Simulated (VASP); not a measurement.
# VO2: single point with PBE

Crystal: VO2.

```
V O
1.0
     4.64806    0.00000    0.00000
     0.00000    4.64806    0.00000
     0.00000    0.00000    2.78998
V O
2 4
Cartesian
  0.0000 0.0000 0.0000
  2.3240 2.3240 1.3950
  1.3929 1.3929 0.0000
  0.9312 3.7169 1.3950
  3.2552 3.2552 0.0000
  3.7169 0.9312 1.3950
```

* Program: VASP 6.6.1
* Task: single point
* Functional: PBE
* Potentials or basis: VASP PAW PBE potentials, release 64 (V_sv, O)
* Cutoff: 600 eV
* k mesh: 6 × 6 × 10
* Occupations: gaussian, width 0.05 eV
* Spin: no spin polarisation

The pressure is -3.6 GPa. The largest force is 0.043 eV/Å and the band gap on the k mesh is zero (bands 25 and 26 overlap by 1.32 eV).

Forces in eV/Å, atoms in the order of the input:
```
V    0.000  0.000  0.000
V    0.000  0.000  0.000
O   -0.030 -0.030  0.000
O    0.030 -0.030  0.000
O    0.030  0.030  0.000
O   -0.030  0.030  0.000
```

Stress tensor (GPa, compression positive):
```
-3.77  0.00  0.00
 0.00 -3.77  0.00
 0.00  0.00 -3.23
```

Levels at points of the mesh, in eV from the Fermi level:
| k point | band 23 | band 24 | band 25 | band 26 | band 27 | band 28 |
| --- | --- | --- | --- | --- | --- | --- |
| (0.00, 0.00, 0.00) | -2.17 | -1.80 | -0.67 | -0.66 | 0.07 | 0.07 |
| (0.50, 0.00, 0.00) | -2.45 | -2.45 | -0.06 | -0.06 | 0.57 | 0.57 |
| (0.50, 0.50, 0.00) | -2.75 | -2.75 | -0.72 | -0.72 | 0.08 | 0.08 |
| (0.00, 0.00, 0.50) | -3.33 | -3.33 | 0.60 | 0.60 | 1.10 | 1.10 |
| (0.50, 0.00, 0.50) | -2.73 | -2.73 | -0.51 | -0.51 | 1.05 | 1.05 |
| (0.50, 0.50, 0.50) | -2.50 | -2.50 | 0.31 | 0.31 | 0.60 | 0.60 |

Wall time 3.3 min on 1 thread of Intel Xeon 8259CL, on a shared host, peak memory 0.26 GiB.

Caveat: the cell stands under tension; the run has no spin polarisation; semilocal functionals often make such compounds metallic where correlation or magnetic order opens a gap, which also shifts bond lengths. With open d or f shells a metallic result of PBE can be an artefact of self-interaction; +U or a hybrid may open a gap.
